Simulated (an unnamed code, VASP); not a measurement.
**Nb: VASP beside the unnamed code**

```
Nb
1.0
     0.02644    2.11500    2.11500
     2.11500    0.02644    2.11500
     2.14144    2.14144    0.00000
Nb
1
Direct
  0.00000 0.00000 0.00000
```

Change from the starting cell: strain +0.0250 x Voigt [0, 0, 0, 0, 0, 1], atoms carried along.

Alike in both runs: task single point; functional r2SCAN; k mesh 20 × 20 × 20; occupations gaussian, width 0.15 eV; no spin polarisation.

|  | VASP | unnamed code |
| --- | --- | --- |
| version | VASP 6.6.1 | unnamed code |
| potentials or method | VASP PAW PBE potentials, release 64 (Nb_sv) | scalar-relativistic, plane waves, PAW |
| plane-wave cutoff (eV) | 520 | 500 |
| valence electrons in the cell | 13 | 13 |

```tsv
	VASP	unnamed code	unnamed code less VASP
gap on the k mesh at the Fermi level (eV)	none	none	-
pressure (GPa)	-2.3	-2.1	+0.20
traceless stress, the component that is largest in VASP (GPa)	0.95	0.98	+0.026
```

VASP's potentials were made for PBE, not for r2SCAN. A gap of «none» marks a metal or a gap that the smearing closes.

Run times:

|  | VASP | unnamed code |
| --- | --- | --- |
| wall time | not given | 42 s |
| run on | 1 core | 1 thread |
| processor | Intel Xeon 6975P-C (Granite Rapids) | Arm Neoverse V1 |
| launch command | `mpirun -np 1 vasp_std > vasp.out` | `dft run input.yaml --threads 1 --pin off --max-ram 2560MiB --backend cpu --events-out ev --progress --plain --runs-dir out` |

Each run was timed once on a host shared with other jobs, which can slow it. A run may also have computed things that aren't shown. The unnamed code was a development build. These times show the scale of the cost.
